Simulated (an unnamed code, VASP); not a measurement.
## One calculation of La, two programs

The input INCAR:

```
  PREC = Accurate
  ENCUT = 520
  EDIFF = 1E-7
  ISMEAR = -1
  SIGMA = 0.1
  LREAL = False
  LASPH = True
  NELM = 80
  ALGO = Normal
  ISIF = 2
  LWAVE = False
  LCHARG = False
  GGA = RE
  NBANDS = 12
```

The input KPOINTS:

```
regular mesh
0
Gamma
  12 12 12
```

File POSCAR:

```
La
1.0
   -2.1431347099      2.1431347099      2.1431347099
    2.1431347099     -2.1431347099      2.1431347099
    2.1431347099      2.1431347099     -2.1431347099
La
1
Direct
    0.0000000000      0.0000000000      0.0000000000
```

Input for the unnamed code:

```yaml
crystal:
  lattice:
    - [-2.1431347099, 2.1431347099, 2.1431347099]
    - [2.1431347099, -2.1431347099, 2.1431347099]
    - [2.1431347099, 2.1431347099, -2.1431347099]
  atoms:
    - { symbol: La, position: [0.0, 0.0, 0.0] }
hamiltonian:
  xc: revpbe
  pseudopotentials:
    kind: paw
    paw:
      La: "pseudopotentials/La.paw"
basis:
  ecutwfc: 420
  fft_grid_basis: typed
kpoints:
  mp_grid: { grid: [12, 12, 12], shift: [0, 0, 0] }
magnetization:
  spin_polarized: false
scf:
  occupations: { method: fermi_dirac, width: 0.1 }
  lower_state_search: "off"
output:
  stress: true
  write_density: true
  write_potential: true
  elf: true
  volumetric_format: npy
```

Alike in both runs: task single point; functional revPBE; k mesh 12 × 12 × 12; occupations fermi-dirac, width 0.1 eV; no spin polarisation.

|  | VASP | unnamed code |
| --- | --- | --- |
| version | VASP 6.6.1 | unnamed code |
| potentials or method | VASP PAW PBE potentials, release 64 (La) | plane waves (420 eV) with PAW, scalar-relativistic |
| plane-wave cutoff (eV) | 520 | 420 |
| valence electrons in the cell | 11 | 11 |

|  | VASP | unnamed code | unnamed code less VASP |
| --- | --- | --- | --- |
| pressure (GPa) | 0.0 | 0.0 | -0.03 |

VASP's potentials were made for PBE, not for revPBE.

Neither program's run includes spin-orbit coupling.
